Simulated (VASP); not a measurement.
Input of a VASP 6.6.1 run:

Contents of INCAR:

```
  PREC = Accurate
  ENCUT = 520
  EDIFF = 1E-6
  ISMEAR = 0
  SIGMA = 0.1
  LREAL = F
  LASPH = T
  NELM = 80
  ALGO = Normal
  ISIF = 2
  LWAVE = F
  LCHARG = F
  GGA = PE
  NBANDS = 19
```

The input KPOINTS:

```
Automatic mesh
0
Gamma
  8 8 8
```

The input POSCAR:

```
Cr
1.0
    0.0000000000      1.9945671069      4.3457374032
    1.3920374990      0.0000000000      4.3457374032
    1.3920374990      1.9945671069      0.0000000000
Cr
2
Direct
    0.1317845593      0.1317845593      0.8682154407
    0.8682154407      0.8682154407      0.1317845593
```

Potentials or basis: VASP PAW PBE potentials, release 64 (Cr_pv).

The run is started by

```console
$ cat potpaw_PBE.64/Cr_pv/POTCAR > POTCAR
$ mpirun -np 1 vasp_std > vasp.out
```

(1) Predict the band gap on the k mesh.

(2) Estimate the largest force.

(3) What does it give for the pressure?

Results:

(1) zero (bands 12 and 13 overlap by 1.03 eV).

(2) 0.008 eV/Å.

(3) -0.4 GPa.

Caveat: the run has no spin polarisation.

Timing: the PBE single point behind this (2 atoms in its input) took 22 s of wall time on one MPI rank of Intel Xeon 6975P-C (Granite Rapids). The host was shared, so the time is rough.
